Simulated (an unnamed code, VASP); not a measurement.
Two plane-wave programs on YSe

```xyz
2
Lattice="0.0000 2.9505 2.9505 2.8750 0.0755 2.8750 2.8750 2.8750 0.0755" Properties=species:S:1:pos:R:3 pbc="T T T"
Y     0.0000    0.0000    0.0000
Se    2.8750    2.9505    2.9505
```

Change from the starting cell: strain +0.0525 x Voigt [0, 0, 0, 1, 0, 0], atoms carried along.

Alike in both runs: task single point; functional LDA; k mesh 14 × 14 × 14; occupations gaussian, width 0.15 eV; no spin polarisation.

|  | VASP | unnamed code |
| --- | --- | --- |
| version | VASP 6.6.1 | unnamed code |
| potentials or method | VASP PAW LDA potentials, release 64 (Y_sv, Se) | scalar-relativistic, plane waves, PAW |
| plane-wave cutoff (eV) | 520 | 420 |
| valence electrons in the cell | 17 | 27 |

VASP gave:

```
gap on the k mesh at the Fermi level (eV)                     : none
pressure (GPa)                                                : -4.5
traceless stress, the component that is largest in VASP (GPa) : -0.80
```

Task: Estimate the unnamed code's values.

Result: gap on the k mesh at the Fermi level (eV): none; pressure (GPa): -4.6; traceless stress, the component that is largest in VASP (GPa): -0.80.

LDA's correlation is that of Perdew and Zunger in VASP and of Perdew and Wang (1992) in the unnamed code. A gap of «none» marks a metal or a gap that the smearing closes. VASP's potentials hold 17 valence electrons a cell and the unnamed code's 27, so a difference there can come from the potentials and not from the codes.
